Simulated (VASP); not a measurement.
# ZnO in VASP: a series of runs

Runs on ZnO. Level: LDA. Tasks: single point, relaxation of the atoms.

Program: VASP 6.6.1. These are calculated values, not measurements. Logs are shortened: lines on timing, memory, paths and dates and some standing lists are left out, and cuts for length are marked.

### Step 1. The cell of the first run

The structure is hexagonal, space group P6_3mc (No. 186). The conventional cell has a = 3.187 Å, b = 3.187 Å, c = 5.152 Å, α = 90.00°, β = 90.00°, γ = 120.00°. Within 2.6 Å of Zn (site symmetry 3m) lie 4 O at 1.94 to 1.95 Å. Within 2.6 Å of O (site symmetry 3m) lie 4 Zn at 1.94 to 1.95 Å.

### Step 2. Single point, LDA

The input, INCAR:

```
PREC     = Accurate       # precision mode
ENCUT    = 520            # plane-wave cutoff, eV
EDIFF    = 1E-6           # SCF threshold, eV
ISMEAR   = -1             # smearing method
SIGMA    = 0.08           # smearing width, eV
LREAL    = F              # projectors in reciprocal space
LASPH    = T              # aspherical terms in the spheres
NELM     = 100            # most SCF steps
ALGO     = Normal         # electronic algorithm
ISIF     = 2              # what is computed and relaxed
LWAVE    = F              # write WAVECAR
LCHARG   = F              # write CHGCAR
GGA      = CA             # functional
NBANDS   = 26             # bands
```

The input, KPOINTS:

```
Automatic mesh
0
Gamma
  12 12 6
```

The input, POSCAR:

```
ZnO
1.0
    3.1871458557      0.0000000000      0.0000000000
   -1.5935729279      2.7601492766      0.0000000000
    0.0000000000      0.0000000000      5.1524051663
Zn O
2 2
Direct
    0.3333333333      0.6666666667      0.5002826650
    0.6666666667      0.3333333333      0.0002826650
    0.6666666667      0.3333333333      0.3787273350
    0.3333333333      0.6666666667      0.8787273350
```

Potentials or basis: VASP PAW LDA potentials, release 64 (Zn, O).

The run is started by

```
> cat potpaw_LDA.64/Zn/POTCAR potpaw_LDA.64/O/POTCAR > POTCAR
> mpirun -np 1 vasp_std > vasp.out
```

OUTCAR:

```text
PREC = Accurate
   ENCUT = 520
   EDIFF = 1E-6
   ISMEAR = -1
   LREAL = F
   LASPH = T
   NELM = 100
   ISIF = 2
   GGA = CA

 ion  position               nearest neighbor table
   1  0.333  0.667  0.500-   3 1.94   3 1.94   3 1.94   4 1.95
   2  0.667  0.333  0.000-   4 1.94   4 1.94   4 1.94   3 1.95
   3  0.667  0.333  0.379-   1 1.94   1 1.94   1 1.94   2 1.95
   4  0.333  0.667  0.879-   2 1.94   2 1.94   2 1.94   1 1.95

  LATTYP: Found a hexagonal cell.
 ALAT       =     3.1871458557
 C/A-ratio  =     1.6166204496

  Lattice vectors:

 A1 = (   3.1871458557,   0.0000000000,   0.0000000000)
 A2 = (  -1.5935729279,   2.7601492766,   0.0000000000)
 A3 = (   0.0000000000,   0.0000000000,   5.1524051663)

Analysis of symmetry for initial positions (statically):
=====================================================================
 Subroutine PRICEL returns:
 Original cell was already a primitive cell.

 Routine SETGRP: Setting up the symmetry group for a
 hexagonal supercell.

 Subroutine GETGRP returns: Found 12 space group operations
 (whereof  6 operations were pure point group operations)
 out of a pool of 24 trial point group operations.

The static configuration has the point symmetry C_3v.
 The point group associated with its full space group is C_6v.

Analysis of symmetry for dynamics (positions and initial velocities):
=====================================================================
 Subroutine PRICEL returns:
 Original cell was already a primitive cell.

 Routine SETGRP: Setting up the symmetry group for a
 hexagonal supercell.

 Subroutine GETGRP returns: Found 12 space group operations
 (whereof  6 operations were pure point group operations)
 out of a pool of 24 trial point group operations.

The dynamic configuration has the point symmetry C_3v.
 The point group associated with its full space group is C_6v.

 Subroutine INISYM returns: Found 12 space group operations
 (whereof  6 operations are pure point group operations),
 and found     1 'primitive' translations

----------------------------------------------------------------------------------------

                                     Primitive cell

  volume of cell :      45.3257

  direct lattice vectors                    reciprocal lattice vectors
[... 83 lines left out ...]
   ISTART =      0    job   : 0-new  1-cont  2-samecut
   ICHARG =      2    charge: 1-file 2-atom 10-const
   ISPIN  =      1    spin polarized calculation?
   LNONCOLLINEAR =      F non collinear calculations
   LSORBIT =      F    spin-orbit coupling
   LASPH  =      T    aspherical Exc in radial PAW
   ENCUT  =  520.0 eV  38.22 Ry    6.18 a.u.   5.93  5.93  9.58*2*pi/ulx,y,z
   NELM   =    100;   NELMIN=  2; NELMDL= -5     # of ELM steps
   EDIFF  = 0.1E-05   stopping-criterion for ELM
   LREAL  =      F    real-space projection
   EDIFFG = 0.1E-04   stopping-criterion for IOM
   NSW    =      0    number of steps for IOM
   IBRION =     -1    ionic relax: 0-MD 1-quasi-New 2-CG
   NFREE  =      0    steps in history (QN), initial steepest desc. (CG)
   ISIF   =      2    stress and relaxation
   ISYM   =      2    0-nonsym 1-usesym 2-fastsym
   POTIM  = 0.5000    time-step for ionic-motion
   TEBEG  =    0.0;   TEEND  =   0.0 temperature during run
   PSTRESS=    0.0 pullay stress
   NELECT =      36.0000    total number of electrons
   NUPDOWN=      -1.0000    fix difference up-down
   EMIN   =  10.00;   EMAX   =-10.00  energy-range for DOS
   EFERMI =   0.00;   METHOD = LEGACY
   ISMEAR =    -1;   SIGMA  =   0.08  broadening in eV -4-tet -1-fermi 0-gaus
   EFERMI_NEDOS =   21; number of points for ismear=-14 and -15
   IALGO  =     38    algorithm
   IMIX   =      4    mixing-type and parameters
     AMIX     =   0.40;   BMIX     =  1.00
     AMIX_MAG =   1.60;   BMIX_MAG =  1.00
  volume/ion in A,a.u.               =      11.33        76.47
  Fermi-wavevector in a.u.,A,eV,Ry     =   1.516099  2.865011 31.273745  2.298555
  Thomas-Fermi vector in A             =   2.625534
   LORBIT       =      0    0 simple, 1 ext, 2 COOP (PROOUT), +10 PAW based schemes
   GGA     = CA    functional components
   LHFCALC =     F    Hartree Fock is set to
   AEXX    =    0.0000 exact exchange contribution
   IVDW    =     0    specifies the selected vdW correction
   LEPSILON=     F    determine dielectric tensor
   LRPA    =     F    only Hartree local field effects (RPA)
 non-spin polarized calculation
  energy-cutoff  :      520.00
  volume of cell :       45.33
 maximum number of plane-waves:      1237
 NGX is ok and might be reduce to    24
   NGX = 11   NGY = 11   NGZ = 19

 number of electron      35.9999984 magnetization

 Free energy of the ion-electron system (eV)
  ---------------------------------------------------
  ext. energy  EPLUGINS =         0.00000000
  ---------------------------------------------------
  free energy    TOTEN  =       -21.15683321 eV

  energy without entropy =      -21.15676864  energy(sigma->0) =      -21.15680093

 E-fermi :   1.8680     XC(G=0): -11.7255

 val. band max:        1.3518261959   @ k =   0.0000   0.0000   0.0000
 cond. band min:       2.1604987009   @ k =   0.0000   0.0000   0.0000
 fundamental gap:      0.8086725050
 Fermi energy:         1.8680177014

 k-point     1 :       0.0000    0.0000    0.0000
  band No.  band energies     occupation
      1     -16.8727      2.00000
      2     -16.0297      2.00000
      3      -4.7731      2.00000
      4      -4.6808      2.00000
      5      -4.6808      2.00000
      6      -4.6422      2.00000
[... 685 lines left out ...]
     25      14.8633      0.00000
     26      15.5418      0.00000

 [... further k-points ...]
[... 5 lines left out ...]
  --------------------------------------------------------------------------------------
  -------------------------------------------------------------------------------------
  Total        0.3201610      0.3201610      0.3146914     -0.0000000      0.0000000      0.0000000
  in kB       11.3170831     11.3170831     11.1237424     -0.0000000      0.0000000      0.0000000
  external PRESSURE =      11.2526362 kB  Pullay stress =       0.0000000 kB

 VOLUME and BASIS-vectors are now :
 -----------------------------------------------------------------------------
  energy-cutoff  :      520.00
  volume of cell :       45.33
      direct lattice vectors                 reciprocal lattice vectors
     3.187145856  0.000000000  0.000000000     0.313760350  0.181149623  0.000000000
    -1.593572928  2.760149277  0.000000000     0.000000000  0.362299245  0.000000000
     0.000000000  0.000000000  5.152405166     0.000000000  0.000000000  0.194084116

 POSITION                                       TOTAL-FORCE (eV/Angst)
 -----------------------------------------------------------------------------------
     -0.00000      1.84010      2.57766         0.000000      0.000000      0.002003
      1.59357      0.92005      0.00146        -0.000000      0.000000      0.002003
      1.59357      0.92005      1.95136         0.000000     -0.000000     -0.002003
     -0.00000      1.84010      4.52756        -0.000000      0.000000     -0.002003
 -----------------------------------------------------------------------------------
    total drift:                                0.000001      0.000001      0.000015

  FREE ENERGIE OF THE ION-ELECTRON SYSTEM (eV)
  ---------------------------------------------------
  free  energy   TOTEN  =       -21.1568332143 eV

  energy  without entropy=      -21.1567686433  energy(sigma->0) =      -21.15680093
```

stdout:

```text
POSCAR found type information on POSCAR ZnO
 POSCAR found :  2 types and       4 ions
 scaLAPACK will be used
 LDA part: xc-table for (Slater(with rela. corr.)+CA(PZ))
 , standard interpolation
 POSCAR, INCAR and KPOINTS ok, starting setup
 FFT: planning ... GRIDC
 FFT: planning ... GRID_SOFT
 FFT: planning ... GRID
 WAVECAR not read
 entering main loop
```

Wall time 66 s (1 thread of Intel Xeon Platinum 8259CL at 2.50GHz (Skylake/Cascade Lake), shared host); peak memory 0.19 GiB.

Results:

```
Free energy            : -21.1568 eV
Pressure               : 1.1 GPa
Band gap on the k mesh : 0.81 eV, direct
```

Forces in eV/Å, atoms in the order of the input:
```
Zn   0.000  0.000  0.002
Zn   0.000  0.000  0.002
O    0.000  0.000 -0.002
O    0.000  0.000 -0.002
```

As with any semilocal functional, this LDA gap is likely too small.

### Step 3. Relaxation of the atoms, LDA (equal xy, yz and zx engineering shears of +0.5 %)

The input, INCAR:

```
SYSTEM = ZnO
PREC     = Accurate       ! precision mode
ENCUT    = 520            ! plane-wave cutoff, eV
EDIFF    = 1E-7           ! SCF threshold, eV
ISMEAR   = 0              ! smearing method
SIGMA    = 0.01           ! smearing width, eV
LREAL    = .False.        ! projectors in reciprocal space
LASPH    = .True.         ! aspherical terms in the spheres
NELM     = 120            ! most SCF steps
ALGO     = Normal         ! electronic algorithm
ISIF     = 2              ! what is computed and relaxed
LWAVE    = .False.        ! write WAVECAR
LCHARG   = .False.        ! write CHGCAR
IBRION   = 2              ! ionic algorithm
NSW      = 50             ! ionic steps
EDIFFG   = -0.002         ! ionic threshold
GGA_COMPAT= .False.      
NELMIN   = 4
```

The input, KPOINTS:

```
regular mesh
0
Gamma
  8 8 4
  0 0 0
```

The input, POSCAR:

```
ZnO
1.0
    3.1871458557      0.0079678646      0.0079678646
   -1.5866725547      2.7561653443      0.0029164409
    0.0128810129      0.0128810129      5.1524051663
Zn O
2 2
Direct
    0.3333333333      0.6666666667      0.5002826650
    0.6666666667      0.3333333333      0.0002826650
    0.6666666667      0.3333333333      0.3787273350
    0.3333333333      0.6666666667      0.8787273350
```

Potentials or basis: VASP PAW LDA potentials, release 64 (Zn, O).

The run is started by

```
> cat potpaw_LDA.64/Zn/POTCAR potpaw_LDA.64/O/POTCAR > POTCAR
> mpirun -np 1 vasp_std > vasp.out
```

OUTCAR:

```text
SYSTEM = ZnO
   PREC = Accurate
   ENCUT = 520
   EDIFF = 1E-7
   ISMEAR = 0
   LREAL = .False.
   LASPH = .True.
   NELM = 120
   ISIF = 2
   IBRION = 2
   NSW = 50
   EDIFFG = -0.002
   NELMIN = 4

 ion  position               nearest neighbor table
   1  0.333  0.667  0.500-   3 1.94   3 1.94   4 1.95   3 1.95
   2  0.667  0.333  0.000-   4 1.94   4 1.94   4 1.95   3 1.95
   3  0.667  0.333  0.379-   1 1.94   1 1.94   2 1.95   1 1.95
   4  0.333  0.667  0.879-   2 1.94   2 1.94   2 1.95   1 1.95

  LATTYP: Found a triclinic cell.
 ALAT       =     3.1940672585
 B/A-ratio  =     0.9956738721
 C/A-ratio  =     1.6131273864
 COS(alpha) =     0.0018363769
 COS(beta)  =     0.0068238029
 COS(gamma) =     0.5000046992

  Lattice vectors:

 A1 = (   1.6004733010,   2.7641332089,   0.0108843055)
 A2 = (  -1.5866725547,   2.7561653443,   0.0029164409)
 A3 = (   0.0128810129,   0.0128810129,   5.1524051663)

Analysis of symmetry for initial positions (statically):
[... 175 lines left out ...]
  ---------------------------------------------------
  free energy    TOTEN  =       -21.15543012 eV

  energy without entropy =      -21.15543012  energy(sigma->0) =      -21.15543012

------------------------ aborting loop because EDIFF is reached ----------------------------------------

  FORCE on cell =-STRESS in cart. coord.  units (eV):
  Direction    XX          YY          ZZ          XY          YZ          ZX
  --------------------------------------------------------------------------------------
  -------------------------------------------------------------------------------------
  Total        0.3779928      0.3773602      0.3696701     -0.1425417     -0.0856765     -0.0856875
  in kB       13.3615773     13.3392150     13.0673789     -5.0386721     -3.0285571     -3.0289476
  external PRESSURE =      13.2560571 kB  Pullay stress =       0.0000000 kB
[... 139 lines left out ...]
--------------------------------------- Ionic step        5  -------------------------------------------

 number of electron      35.9999982 magnetization

 Free energy of the ion-electron system (eV)
  ---------------------------------------------------
  ext. energy  EPLUGINS =         0.00000000
  ---------------------------------------------------
  free energy    TOTEN  =       -21.15580552 eV

  energy without entropy =      -21.15580552  energy(sigma->0) =      -21.15580552

 E-fermi :   1.4745     XC(G=0): -11.7254

 val. band max:        1.3573251249   @ k =   0.0000   0.0000   0.0000
 cond. band min:       2.1603892697   @ k =   0.0000   0.0000   0.0000
 fundamental gap:      0.8030641447
 Fermi energy:         1.4745035438

 k-point     1 :       0.0000    0.0000    0.0000
  band No.  band energies     occupation
      1     -16.8726      2.00000
      2     -16.0294      2.00000
      3      -4.7735      2.00000
      4      -4.6892      2.00000
      5      -4.6729      2.00000
      6      -4.6412      2.00000
[... 589 lines left out ...]
     21       9.1579      0.00000
     22       9.8863      0.00000

 [... further k-points ...]
[... 5 lines left out ...]
  --------------------------------------------------------------------------------------
  -------------------------------------------------------------------------------------
  Total        0.3709785      0.3719143      0.3720109     -0.0554242     -0.0523592     -0.0523639
  in kB       13.1136312     13.1467090     13.1501252     -1.9591778     -1.8508326     -1.8510007
  external PRESSURE =      13.1368218 kB  Pullay stress =       0.0000000 kB
[... 19 lines left out ...]
  FREE ENERGIE OF THE ION-ELECTRON SYSTEM (eV)
  ---------------------------------------------------
  free  energy   TOTEN  =       -21.1558055159 eV

  energy  without entropy=      -21.1558055159  energy(sigma->0) =      -21.15580552

 reached required accuracy - stopping structural energy minimisation
```

OSZICAR:

```text
N       E                     dE             d eps       ncg     rms          rms(c)
DAV:   1     0.283829424489E+03    0.28383E+03   -0.19002E+04  5872   0.243E+03
DAV:   2     0.542298140432E+01   -0.27841E+03   -0.26783E+03  6144   0.444E+02
DAV:   3    -0.236862117873E+02   -0.29109E+02   -0.28907E+02  6864   0.154E+02
[... 36 lines left out ...]
       N       E                     dE             d eps       ncg     rms          rms(c)
DAV:   1    -0.211558047801E+02   -0.10451E-06   -0.40480E-04  5808   0.160E-01    0.410E-03
DAV:   2    -0.211558055448E+02   -0.76468E-06   -0.80814E-06  7008   0.270E-02    0.278E-03
DAV:   3    -0.211558055260E+02    0.18725E-07   -0.37872E-08  3594   0.326E-03    0.179E-03
DAV:   4    -0.211558055159E+02    0.10185E-07   -0.32591E-08  2928   0.537E-03
   5 F= -.21155806E+02 E0= -.21155806E+02  d E =-.843076E-06
```

It took 5.9 min on 1 thread of Intel Xeon 8259CL, shared host; peak memory 0.23 GiB.

What came out:

```
Free energy               : -21.1558 eV
Energy gained by relaxing : 0.1 meV/atom
Ionic steps               : 5
Pressure after relaxing   : 1.3 GPa
Band gap on the k mesh    : 0.80 eV, direct
```

Stress tensor (GPa, compression positive):
```
 1.31 -0.20 -0.19
-0.20  1.31 -0.19
-0.19 -0.19  1.32
```

Step by step:
```csv
step,energy change (eV),largest force (eV/Å),pressure (GPa)
1,0.0000,0.0766,1.33
2,-0.0004,0.0133,1.31
3,-0.0004,0.0040,1.31
4,-0.0004,0.0042,1.31
5,-0.0004,0.0018,1.31
```

Final structure:
```
Zn O
1.0
     3.18715    0.00797    0.00797
    -1.58667    2.75617    0.00292
     0.01288    0.01288    5.15241
Zn O
2 2
Direct
  0.33183 0.66609 0.50031
  0.66659 0.33275 0.00030
  0.66829 0.33391 0.37870
  0.33329 0.66725 0.87871
```

Levels at points of the mesh, in eV from the valence-band top:
```csv
k point,band 15,band 16,band 17,band 18,band 19,band 20,band 21,band 22
"(0.00, 0.00, 0.00)",-0.85,-0.11,-0.01,0.00,0.80,5.29,8.20,12.92
"(0.50, 0.00, 0.00)",-3.04,-2.44,-1.42,-0.90,5.90,6.78,7.45,8.72
"(0.00, 0.50, 0.00)",-3.03,-2.46,-1.41,-0.91,5.89,6.77,7.44,8.71
"(0.50, 0.50, 0.00)",-3.03,-2.47,-1.40,-0.92,5.87,6.75,7.44,8.70
"(0.00, 0.00, 0.50)",-0.45,-0.44,-0.42,-0.42,3.49,3.49,10.05,10.05
"(0.50, 0.00, 0.50)",-1.62,-1.62,-1.52,-1.50,5.63,5.65,8.52,8.61
"(0.00, 0.50, 0.50)",-1.64,-1.63,-1.51,-1.49,5.63,5.64,8.55,8.61
"(0.50, 0.50, 0.50)",-1.65,-1.65,-1.50,-1.49,5.63,5.63,8.58,8.60
```

Caveat: the cell differs from its parent crystal (equal xy, yz and zx engineering shears of +0.5 %).
